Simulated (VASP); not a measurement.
# HfO2: single point with PBE-based screened hybrid with 25 % exact exchange

The system is HfO2.

```
CELL_PARAMETERS angstrom
0.00000 2.55750 2.55750
2.55750 0.00000 2.55750
2.55750 2.55750 0.00000
ATOMIC_POSITIONS crystal
Hf 0.00000 0.00000 0.00000
O 0.75000 0.75000 0.75000
O 0.25000 0.25000 0.25000
```

```yaml
Program: VASP 6.6.1
Task: single point
Functional: PBE-based screened hybrid with 25 % exact exchange
Potentials_or_basis: VASP PAW PBE potentials, release 64 (Hf_pv, O)
Cutoff: 520 eV
k_mesh: 5 × 5 × 5
Occupations: fermi-dirac, width 0.05 eV
Spin: no spin polarisation
Dipole_correction: no
Grid_for_exact_exchange_PRECFOCK: Normal
Share_of_exact_exchange: 0.25
Further_INCAR_settings: ALGO = Normal; EDIFF = 1e-06; NBANDS = 18
Screening_parameter: 0.4 1/Å
```

```
Pressure               : -12.5 GPa
Band gap on the k mesh : 5.11 eV (least direct gap 5.40 eV)
```

Levels at points of the mesh, in eV from the valence-band top:
```
           k point  band 9  band 10  band 11  band 12  band 13  band 14
(0.00, 0.00, 0.00)   -0.44    -0.44    -0.44     5.11     5.11     6.94
```

Wall time 39 min on 1 thread of AMD EPYC 7R43 64-Core Processor (Zen 3) (shared host), peak memory 0.24 GiB.

Caveat: the k points lie up to 0.43 Å⁻¹ apart; the PAW data sets were made with another functional, which shifts forces and pressure a little; spin-orbit coupling is left out, which moves the levels of the heavy elements; an odd mesh through Γ misses points on the zone boundary, where band edges can lie.
